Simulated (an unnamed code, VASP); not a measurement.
MnS in VASP and in the unnamed code

```
Mn S
1.0
     0.00000    2.80000    2.80000
     2.80000    0.00000    2.80000
     2.80000    2.80000    0.00000
Mn S
1 1
Direct
  0.00000 0.00000 0.00000
  0.75000 0.75000 0.75000
```

Alike in both runs: task single point; functional PBE; k mesh 6 × 6 × 6; occupations gaussian, width 0.05 eV; collinear spin; Hubbard terms Mn d U = 3.0 eV.

|  | VASP | unnamed code |
| --- | --- | --- |
| version | VASP 6.6.1 | unnamed code |
| potentials or method | VASP PAW PBE potentials, release 64 (Mn_pv, S) | scalar-relativistic, plane waves, PAW |
| plane-wave cutoff (eV) | 520 | 420 |
| valence electrons in the cell | 19 | 21 |

|  | VASP | unnamed code | unnamed code less VASP |
| --- | --- | --- | --- |
| gap on the k mesh at the Fermi level (eV) | 0.85 | 1.03 | +0.181 |
| least direct gap on the mesh (eV) | 1.21 | 1.17 | -0.036 |
| pressure (GPa) | 4.5 | 4.5 | -0.04 |
| net moment per atom (μB) | 2.50 | 2.50 | 0.000 |
| size of the moment on the site where the two differ most (μB) | 4.53 | 4.32 | -0.211 |

Site moments also hang on the region over which each program counts them. The programs project onto different local orbitals, so the same U acts differently, and such runs can settle in different states. VASP's potentials hold 19 valence electrons a cell and the unnamed code's 21, so a difference there can come from the potentials and not from the codes.

Run times:

|  | VASP | unnamed code |
| --- | --- | --- |
| wall time | not given | 7.7 s |
| run on | 1 core | 2 threads |
| processor | Intel Xeon Platinum 8488C (Sapphire Rapids) | Arm Neoverse N1 |
| launch command | `mpirun -np 1 vasp_std > vasp.out` | `dft run input.yaml --threads 2 --pin off --max-ram 3072MiB --backend cpu --events-out ev --progress --plain --runs-dir out` |

Each run was timed once on a host shared with other jobs, which can slow it. A time includes anything else that the run computed. The unnamed code was a development build. These times show the scale of the cost.
